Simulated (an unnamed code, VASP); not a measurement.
# Two plane-wave programs on Si4O

```xyz
5
Lattice="3.8333 0.0000 0.0000 0.0000 3.8333 0.0000 0.0000 0.0000 21.1035" Properties=species:S:1:pos:R:3 pbc="T T T"
Si    0.0000    1.9167    4.0000
Si    0.0000    0.0000    5.3553
Si    1.9167    0.0000    6.7680
Si    1.9167    1.9167    8.1035
O     2.3958    2.3958   10.3035
```

Alike in both runs: task single point; functional PBE; dispersion D3(BJ); k mesh 7 × 7 × 1; occupations gaussian, width 0.05 eV; collinear spin.

```csv
,VASP,unnamed code
version,VASP 6.6.1,unnamed code
potentials or method,"VASP PAW PBE potentials, release 64 (Si, O)","scalar-relativistic, plane waves, PAW"
plane-wave cutoff (eV),520,420
valence electrons in the cell,22,22
```

```tsv
	VASP	unnamed code	unnamed code less VASP
gap on the k mesh at the Fermi level (eV)	none	none	-
rms of the force components (eV/Å)	1.375	1.331	-0.0447
net moment per atom (μB)	0.20	0.20	0.000
size of the moment on the site where the two differ most (μB)	0.83	0.97	+0.142
```

Site moments also hang on the region over which each program counts them. Atom by atom the forces differ by 0.046 eV/Å (rms over components). A gap of «none» marks a metal or a gap that the smearing closes.

How long it took:

- unnamed code: 140 s of wall time on 1 thread of an Arm Neoverse N1, started by `dft run input.yaml --threads 1 --pin off --max-ram 3072MiB --backend cpu --events-out ev --progress --plain --runs-dir out`.

Each run was timed once on a host shared with other jobs, which can slow it. A run may also have computed things that aren't shown. The unnamed code was a development build. These times show the scale of the cost.
